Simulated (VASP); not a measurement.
# Si3Te (P6/mmm) in VASP: further runs

The runs below take Si3Te through single point, relaxation of cell and atoms, with PBE.

Program: VASP 6.6.1. These are calculated values, not measurements. Logs are shortened: lines on timing, memory, paths and dates and some standing lists are left out, and cuts for length are marked.

### Step 1. The cell of the first run

It takes space group P6/mmm (No. 191, hexagonal). The conventional cell has a = 4.970 Å, b = 4.970 Å, c = 5.411 Å, α = 90.00°, β = 90.00°, γ = 120.00°. Si (site symmetry 6/mmm) has 2 Te at 2.71 Å within 3.6 Å. Si (site symmetry -6m2) has 9 Si at 2.87 to 3.94 Å and 3 Te at 2.87 Å within 4.0 Å. Within 3.6 Å of Te (site symmetry 6/mmm) lie 8 Si at 2.71 to 2.87 Å.

### Step 2. Single point, PBE

Input file INCAR:

```
PREC     = Accurate       # precision mode
ENCUT    = 500            # plane-wave cutoff, eV
EDIFF    = 1E-6           # SCF threshold, eV
ISMEAR   = 0              # smearing method
SIGMA    = 0.1            # smearing width, eV
LREAL    = False          # projectors in reciprocal space
LASPH    = True           # aspherical terms in the spheres
NELM     = 120            # most SCF steps
ALGO     = Normal         # electronic algorithm
ISIF     = 2              # what is computed and relaxed
LWAVE    = False          # write WAVECAR
LCHARG   = True           # write CHGCAR
GGA      = PE             # functional
LELF     = True           # ELF
LVHAR    = True         
NBANDS   = 17             # bands
GGA_COMPAT= False
```

Input file KPOINTS:

```
Automatic mesh
0
Gamma
  12 12 10
```

Input file POSCAR:

```
Si3Te
1.0
    4.9699412880      0.0000000000      0.0000000000
   -2.4849706440      4.3040954107      0.0000000000
    0.0000000000      0.0000000000      5.4114616207
Si Te
3 1
Direct
    0.0000000000      0.0000000000      0.5000000000
    0.3333333333      0.6666666667      0.0000000000
    0.6666666667      0.3333333333      0.0000000000
    0.0000000000      0.0000000000      0.0000000000
```

Potentials or basis: VASP PAW PBE potentials, release 64 (Si, Te).

The run is started by

```bash
cat potpaw_PBE.64/Si/POTCAR potpaw_PBE.64/Te/POTCAR > POTCAR
mpirun -np 1 vasp_std > vasp.out
```

OUTCAR:

```text
PREC = Accurate
   ENCUT = 500
   EDIFF = 1E-6
   ISMEAR = 0
   LREAL = False
   LASPH = True
   NELM = 120
   ISIF = 2
   GGA = PE

 ion  position               nearest neighbor table
   1  0.000  0.000  0.500-   4 2.71   4 2.71
   2  0.333  0.667  0.000-   3 2.87   3 2.87   4 2.87   4 2.87   4 2.87   3 2.87
   3  0.667  0.333  0.000-   2 2.87   2 2.87   4 2.87   4 2.87   4 2.87   2 2.87
   4  0.000  0.000  0.000-   1 2.71   1 2.71   3 2.87   2 2.87   2 2.87   3 2.87   3 2.87   2 2.87

  LATTYP: Found a hexagonal cell.
 ALAT       =     4.9699412880
 C/A-ratio  =     1.0888381385

  Lattice vectors:

 A1 = (   4.9699412880,   0.0000000000,   0.0000000000)
 A2 = (  -2.4849706440,   4.3040954107,   0.0000000000)
 A3 = (   0.0000000000,   0.0000000000,   5.4114616207)

Analysis of symmetry for initial positions (statically):
=====================================================================
 Subroutine PRICEL returns:
 Original cell was already a primitive cell.

 Routine SETGRP: Setting up the symmetry group for a
 hexagonal supercell.

 Subroutine GETGRP returns: Found 24 space group operations
 (whereof 24 operations were pure point group operations)
 out of a pool of 24 trial point group operations.

The static configuration has the point symmetry D_6h.

Analysis of symmetry for dynamics (positions and initial velocities):
=====================================================================
 Subroutine PRICEL returns:
 Original cell was already a primitive cell.

 Routine SETGRP: Setting up the symmetry group for a
 hexagonal supercell.

 Subroutine GETGRP returns: Found 24 space group operations
 (whereof 24 operations were pure point group operations)
 out of a pool of 24 trial point group operations.

The dynamic configuration has the point symmetry D_6h.

 Subroutine INISYM returns: Found 24 space group operations
 (whereof 24 operations are pure point group operations),
 and found     1 'primitive' translations

----------------------------------------------------------------------------------------

                                     Primitive cell

  volume of cell :     115.7571

  direct lattice vectors                    reciprocal lattice vectors
     4.969941288  0.000000000  0.000000000     0.201209620  0.116168429  0.000000000
    -2.484970644  4.304095411  0.000000000     0.000000000  0.232336857  0.000000000
     0.000000000  0.000000000  5.411461621     0.000000000  0.000000000  0.184792958

  length of vectors
     4.969941288  4.969941288  5.411461621     0.232336857  0.232336857  0.184792958

  position of ions in fractional coordinates (direct lattice)
     0.000000000  0.000000000  0.500000000
     0.333333333  0.666666667  0.000000000
     0.666666667  0.333333333  0.000000000
     0.000000000  0.000000000  0.000000000

  ion indices of the primitive-cell ions
   primitive index   ion index
                 1           1
                 2           2
                 3           3
                 4           4

----------------------------------------------------------------------------------------

 KPOINTS: Automatic mesh

Automatic generation of k-mesh.
 Grid dimensions read from file:
 generate k-points for:   12   12   10

 Generating k-lattice:

  Cartesian coordinates                     Fractional coordinates (reciprocal lattice)
     0.016767468  0.009680702  0.000000000     0.083333333  0.000000000  0.000000000
     0.000000000  0.019361405  0.000000000     0.000000000  0.083333333  0.000000000
     0.000000000  0.000000000  0.018479296     0.000000000  0.000000000  0.100000000

  Length of vectors
     0.019361405  0.019361405  0.018479296

  Shift w.r.t. Gamma in fractional coordinates (k-lattice)
     0.000000000  0.000000000  0.000000000

 Subroutine IBZKPT returns following result:
 ===========================================

 Found    114 irreducible k-points:

 Following reciprocal coordinates:
            Coordinates               Weight
  0.000000  0.000000  0.000000      1.000000
  0.083333  0.000000  0.000000      6.000000
  0.166667  0.000000  0.000000      6.000000
  0.250000  0.000000  0.000000      6.000000
  0.333333  0.000000  0.000000      6.000000
  0.416667 -0.000000  0.000000      6.000000
[... 16 lines left out ...]
  0.250000  0.000000  0.100000     12.000000
  0.333333  0.000000  0.100000     12.000000
 [... further k-points ...]
   k-points           NKPTS =    114   k-points in BZ     NKDIM =    114   number of bands    NBANDS=     17
   number of dos      NEDOS =    301   number of ions     NIONS =      4
   total plane-waves  NPLWV =  51840
   dimension x,y,z NGX =    36 NGY =   36 NGZ =   40
   dimension x,y,z NGXF=    72 NGYF=   72 NGZF=   80
   ions per type =               3   1
   NGX,Y,Z   is equivalent  to a cutoff of  12.04, 12.04, 12.29 a.u.
   NGXF,Y,Z  is equivalent  to a cutoff of  24.08, 24.08, 24.58 a.u.
 SYSTEM =  unknown system
   PREC   = accura    normal or accurate (medium, high low for compatibility)
   ISTART =      0    job   : 0-new  1-cont  2-samecut
   ICHARG =      2    charge: 1-file 2-atom 10-const
   ISPIN  =      1    spin polarized calculation?
   LNONCOLLINEAR =      F non collinear calculations
   LSORBIT =      F    spin-orbit coupling
   LASPH  =      T    aspherical Exc in radial PAW
   ENCUT  =  500.0 eV  36.75 Ry    6.06 a.u.   9.06  9.06  9.87*2*pi/ulx,y,z
   NELM   =    120;   NELMIN=  2; NELMDL= -5     # of ELM steps
   EDIFF  = 0.1E-05   stopping-criterion for ELM
   LREAL  =      F    real-space projection
   EDIFFG = 0.1E-04   stopping-criterion for IOM
   NSW    =      0    number of steps for IOM
   IBRION =     -1    ionic relax: 0-MD 1-quasi-New 2-CG
   NFREE  =      0    steps in history (QN), initial steepest desc. (CG)
   ISIF   =      2    stress and relaxation
   ISYM   =      2    0-nonsym 1-usesym 2-fastsym
   POTIM  = 0.5000    time-step for ionic-motion
   TEBEG  =    0.0;   TEEND  =   0.0 temperature during run
   PSTRESS=    0.0 pullay stress
   NELECT =      18.0000    total number of electrons
   NUPDOWN=      -1.0000    fix difference up-down
   EMIN   =  10.00;   EMAX   =-10.00  energy-range for DOS
   EFERMI =   0.00;   METHOD = LEGACY
   ISMEAR =     0;   SIGMA  =   0.10  broadening in eV -4-tet -1-fermi 0-gaus
   EFERMI_NEDOS =   21; number of points for ismear=-14 and -15
   IALGO  =     38    algorithm
   IMIX   =      4    mixing-type and parameters
     AMIX     =   0.40;   BMIX     =  1.00
     AMIX_MAG =   1.60;   BMIX_MAG =  1.00
  volume/ion in A,a.u.               =      28.94       195.29
  Fermi-wavevector in a.u.,A,eV,Ry     =   0.880339  1.663599 10.544462  0.774996
  Thomas-Fermi vector in A             =   2.000685
   LORBIT       =      0    0 simple, 1 ext, 2 COOP (PROOUT), +10 PAW based schemes
   GGA     = PE    functional components
   LHFCALC =     F    Hartree Fock is set to
   AEXX    =    0.0000 exact exchange contribution
   IVDW    =     0    specifies the selected vdW correction
   LEPSILON=     F    determine dielectric tensor
   LRPA    =     F    only Hartree local field effects (RPA)
 non-spin polarized calculation
 Gauss-broadening in eV      SIGMA  =   0.10
  energy-cutoff  :      500.00
  volume of cell :      115.76
 maximum number of plane-waves:      2961
   NGX = 19   NGY = 19   NGZ = 19

 number of electron      18.0000002 magnetization

 Free energy of the ion-electron system (eV)
  ---------------------------------------------------
  ext. energy  EPLUGINS =         0.00000000
  ---------------------------------------------------
  free energy    TOTEN  =       -13.93209502 eV

  energy without entropy =      -13.91151185  energy(sigma->0) =      -13.92180344

 E-fermi :   4.2720     XC(G=0):  -8.5418

 val. band max:        4.2674940961   @ k =   0.1667   0.0833   0.4000
 cond. band min:       4.2765172313   @ k =   0.1667   0.0833   0.1000
 fundamental gap:      0.0090231352
 Fermi energy:         4.2719664579

 k-point     1 :       0.0000    0.0000    0.0000
  band No.  band energies     occupation
      1      -9.1820      2.00000
      2      -2.7178      2.00000
      3      -1.3813      2.00000
      4      -1.2325      2.00000
      5      -0.1922      2.00000
      6      -0.1922      2.00000
[... 9 lines left out ...]
     16       9.3420      0.00000
     17      10.7474      0.00000

 k-point     2 :       0.0833    0.0000    0.0000
  band No.  band energies     occupation
      1      -9.1471      2.00000
      2      -2.8789      2.00000
      3      -1.5201      2.00000
      4      -1.2069      2.00000
      5      -0.3380      2.00000
      6      -0.2234      2.00000
[... 9 lines left out ...]
     16       9.3144      0.00000
     17      11.0332      0.00000

 k-point     3 :       0.1667    0.0000    0.0000
  band No.  band energies     occupation
      1      -9.0465      2.00000
      2      -3.3192      2.00000
      3      -1.6725      2.00000
      4      -1.1343      2.00000
      5      -0.7689      2.00000
      6      -0.6374      2.00000
[... 9 lines left out ...]
     16       9.5092      0.00000
     17      10.6781      0.00000

 k-point     4 :       0.2500    0.0000    0.0000
  band No.  band energies     occupation
      1      -8.8945      2.00000
      2      -3.8809      2.00000
      3      -1.7750      2.00000
      4      -1.1818      2.00000
      5      -1.0282      2.00000
      6      -0.9340      2.00000
[... 9 lines left out ...]
     16       9.8136      0.00000
     17       9.9902      0.00000
[... 343 lines left out ...]
      1      -9.0320      2.00000
      2      -3.3272      2.00000
      3      -2.2308      2.00000
      4      -0.8345      2.00000
      5      -0.6263      2.00000
      6      -0.3737      2.00000
[... 9 lines left out ...]
     16       9.9720      0.00000
     17      10.4639      0.00000

 k-point    23 :       0.2500    0.0000    0.1000
  band No.  band energies     occupation
      1      -8.8795      2.00000
      2      -3.8747      2.00000
      3      -2.2566      2.00000
      4      -1.2966      2.00000
      5      -0.9236      2.00000
      6      -0.3052      2.00000
[... 9 lines left out ...]
     16       9.6326      0.00000
     17      10.2143      0.00000

 k-point    24 :       0.3333    0.0000    0.1000
  band No.  band energies     occupation
      1      -8.7043      2.00000
      2      -4.4003      2.00000
      3      -2.2511      2.00000
      4      -1.6029      2.00000
      5      -1.1558      2.00000
      6      -0.2085      2.00000
[... 9 lines left out ...]
     16       9.2070      0.00000
     17       9.7938      0.00000

 [... further k-points ...]

------------------------ aborting loop because EDIFF is reached ----------------------------------------

  FORCE on cell =-STRESS in cart. coord.  units (eV):
  Direction    XX          YY          ZZ          XY          YZ          ZX
  --------------------------------------------------------------------------------------
  -------------------------------------------------------------------------------------
  Total        0.0173334      0.0173334      0.0377190      0.0000000      0.0000000      0.0000000
  in kB        0.2399084      0.2399084      0.5220638      0.0000000      0.0000000      0.0000000
  external PRESSURE =       0.3339602 kB  Pullay stress =       0.0000000 kB

 VOLUME and BASIS-vectors are now :
 -----------------------------------------------------------------------------
  energy-cutoff  :      500.00
  volume of cell :      115.76
      direct lattice vectors                 reciprocal lattice vectors
     4.969941288  0.000000000  0.000000000     0.201209620  0.116168429  0.000000000
    -2.484970644  4.304095411  0.000000000     0.000000000  0.232336857  0.000000000
     0.000000000  0.000000000  5.411461621     0.000000000  0.000000000  0.184792958

 POSITION                                       TOTAL-FORCE (eV/Angst)
 -----------------------------------------------------------------------------------
      0.00000      0.00000      2.70573        -0.000000      0.000000     -0.000000
     -0.00000      2.86940      0.00000        -0.000000      0.000000      0.000000
      2.48497      1.43470      0.00000         0.000000      0.000000     -0.000000
      0.00000      0.00000      0.00000        -0.000000      0.000000     -0.000000
 -----------------------------------------------------------------------------------
    total drift:                                0.000000     -0.000000      0.000000

  FREE ENERGIE OF THE ION-ELECTRON SYSTEM (eV)
  ---------------------------------------------------
  free  energy   TOTEN  =       -13.9320950211 eV

  energy  without entropy=      -13.9115118519  energy(sigma->0) =      -13.92180344
```

Run time: 2.4 min. Hardware: 1 thread of Intel Xeon (Emerald Rapids), shared host; peak memory 0.35 GiB.

What came out:

```
Free energy            : -13.9321 eV
Pressure               : 0.0 GPa
Band gap on the k mesh : zero (bands 9 and 10 overlap by 1.85 eV)
```

Caveat: spin-orbit coupling is left out, which moves the levels of the heavy elements.

### Step 3. Relaxation of cell and atoms, PBE

This run uses another cell than the first one, of 20.30 Å³/atom.

Input file INCAR:

```
PREC = Accurate
ENCUT = 500
EDIFF = 1E-7
ISMEAR = 0
SIGMA = 0.1
LREAL = False
LASPH = True
NELM = 120
ALGO = Normal
ISIF = 3
LWAVE = False
LCHARG = False
GGA = PE
IBRION = 2
NSW = 90
EDIFFG = -0.04
GGA_COMPAT = False
NELMIN = 4
```

Input file KPOINTS:

```
regular mesh
0
Gamma
  6 6 4
```

Input file POSCAR:

```
Si3Te
1.0
    4.4617997829      0.0000000000      0.0000000000
   -2.2308998914      3.8640319586      0.0000000000
    0.0000000000      0.0000000000      4.7089666651
Si Te
3 1
Direct
    0.0000000000      0.0000000000      0.5000000000
    0.3333333333      0.6666666667      0.0000000000
    0.6666666667      0.3333333333      0.0000000000
    0.0000000000      0.0000000000      0.0000000000
```

Potentials or basis: VASP PAW PBE potentials, release 64 (Si, Te).

The run is started by

```bash
cat potpaw_PBE.64/Si/POTCAR potpaw_PBE.64/Te/POTCAR > POTCAR
mpirun -np 1 vasp_std > vasp.out
```

Wall time 2.5 min (1 thread of Intel Xeon 8481C, shared host); peak memory 0.22 GiB.

Results (log left out):

| Property | Result |
| --- | --- |
| Free energy | -13.9120 eV |
| Relaxed volume | 27.24 Å³/atom |
| Relaxed cell | a = 4.943 Å, b = 4.943 Å, c = 5.150 Å, α = 90.00°, β = 90.00°, γ = 120.00° |
| Space group after relaxing (to 0.1 Å) | P6/mmm (No. 191) |
| Energy gained by relaxing | 459.4 meV/atom |
| Ionic steps | 6 |
| Pressure after relaxing | 0.2 GPa |
| Band gap on the k mesh | zero (bands 9 and 10 overlap by 1.85 eV) |

The path:
```
step  energy change (eV)  largest force (eV/Å)  pressure (GPa)  volume (Å³)
   1              0.0000                0.0000           27.43        81.19
   2             -1.5586                0.0000           -3.50       129.25
   3             -1.8339                0.0000           -0.03       109.54
   4             -1.8336                0.0000            0.22       108.92
   5             -1.8372                0.0000            0.16       108.95
   6             -1.8376                0.0000            0.16       108.97
```

Final structure:
```
Si Te
1.0
     4.94263    0.00000    0.00000
    -2.47132    4.28044    0.00000
     0.00000    0.00000    5.15047
Si Te
3 1
Cartesian
  0.0000 0.0000 2.5752
  0.0000 2.8536 0.0000
  2.4713 1.4268 0.0000
  0.0000 0.0000 0.0000
```

Levels at points of the mesh, in eV from the Fermi level:
| k point | band 7 | band 8 | band 9 | band 10 | band 11 | band 12 |
| --- | --- | --- | --- | --- | --- | --- |
| (0.00, 0.00, 0.00) | -3.97 | -2.65 | -2.65 | 0.01 | 1.36 | 1.36 |
| (0.50, 0.00, 0.00) | -0.95 | -0.55 | 0.56 | 0.70 | 1.01 | 1.29 |
| (0.00, 0.00, 0.50) | -2.58 | -2.58 | -1.11 | 0.02 | 0.02 | 0.48 |
| (0.50, 0.00, 0.50) | -0.46 | 0.05 | 0.38 | 0.49 | 0.70 | 1.81 |

Caveat: the volume moved by over 15 % at a fixed basis, so the end points are rough; spin-orbit coupling is left out, which moves the levels of the heavy elements.

The gap in the log of VASP goes by the Fermi energy; the results here count the filled bands.